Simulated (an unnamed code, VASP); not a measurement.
# C: VASP beside the unnamed code

File POSCAR:

```
C
1.0
    0.0000000000      1.7089191768      1.7961065760
    1.7089191768      0.0000000000      1.7961065760
    1.7089191768      1.7089191768      0.0000000000
C
2
Direct
    0.0000000000      0.0000000000      0.0000000000
    0.2500000000      0.2500000000      0.2500000000
```

Contents of INCAR.step1:

```
SYSTEM = C
  PREC = Accurate
  ENCUT = 520
  EDIFF = 1E-5
  ISMEAR = 0
  SIGMA = 0.01
  LREAL = .False.
  LASPH = .True.
  NELM = 80
  ALGO = Normal
  ISIF = 2
  LWAVE = .True.
  LCHARG = .False.
  GGA = PE
  NBANDS = 11
```

Contents of INCAR.step2:

```
SYSTEM = C
  PREC = Accurate
  ENCUT = 520
  EDIFF = 1E-6
  ISMEAR = 0
  SIGMA = 0.01
  LREAL = .False.
  LASPH = .True.
  NELM = 80
  ALGO = Normal
  ISIF = 2
  LWAVE = .False.
  LCHARG = .False.
  GGA = PE
  LHFCALC = .True.
  HFSCREEN = 0.2079
  PRECFOCK = Normal
  ISTART = 1
  NBANDS = 11
```

The input KPOINTS:

```
regular mesh
0
Gamma
  8 8 8
  0 0 0
```

Input for the unnamed code:

```yaml
crystal:
  lattice:
    - [0.0, 1.7089191768, 1.796106576]
    - [1.7089191768, 0.0, 1.796106576]
    - [1.7089191768, 1.7089191768, 0.0]
  atoms:
    - { symbol: C, position: [0.0, 0.0, 0.0] }
    - { symbol: C, position: [0.25, 0.25, 0.25] }
kpoints:
  mp_grid: { grid: [8, 8, 8] }
  band_path:
    path:
      - [0.0, 0.0, 0.0]
      - [0.5, 0.0, 0.5]
      - [0.625, 0.25, 0.625]
      - [0.375, 0.375, 0.75]
      - [0.5, 0.5, 0.5]
      - [0.5, 0.25, 0.75]
      - [0.0, 0.371094, 0.371094]
    npoints: 1
hamiltonian:
  xc: hse06
scf:
  occupations: { method: fixed }
  n_extra_bands: 4
output:
  forces: true
  stress: true
  eigenvalues: true
```

Change from the starting cell: epitaxial_xy strain -4.0%.

Alike in both runs: task single point; functional HSE06; k mesh 8 × 8 × 8; no spin polarisation.

|  | VASP | unnamed code |
| --- | --- | --- |
| version | VASP 6.6.1 | unnamed code |
| potentials or method | VASP PAW PBE potentials, release 64 (C) | plane waves, PAW |
| plane-wave cutoff (eV) | 520 | 420 |
| occupations | gaussian, width 0.01 eV | fixed |
| valence electrons in the cell | 8 | 8 |

The unnamed code gave:

| Property | Result |
| --- | --- |
| gap on the k mesh at the Fermi level (eV) | 4.78 |
| pressure (GPa) | 31.5 |
| traceless stress, the component that is largest in VASP (GPa) | -37.13 |

Q: Estimate VASP's values.

A: gap on the k mesh at the Fermi level (eV): 4.77; pressure (GPa): 32.8; traceless stress, the component that is largest in VASP (GPa): -37.08.

Both programs put the cell under a high pressure, so it lies far from rest at this level. The unnamed code's warnings: stress exchange threshold loose, stress scf threshold loose.

Run times:

- unnamed code: 22 s of wall time on 1 NVIDIA H100 GPU, with 2 threads of an AMD EPYC 7R13 (Zen 3).

Each run was timed once on a shared host, so it is rough. A run may also have computed things that aren't shown. The unnamed code was a development build. These times show the scale of the cost.
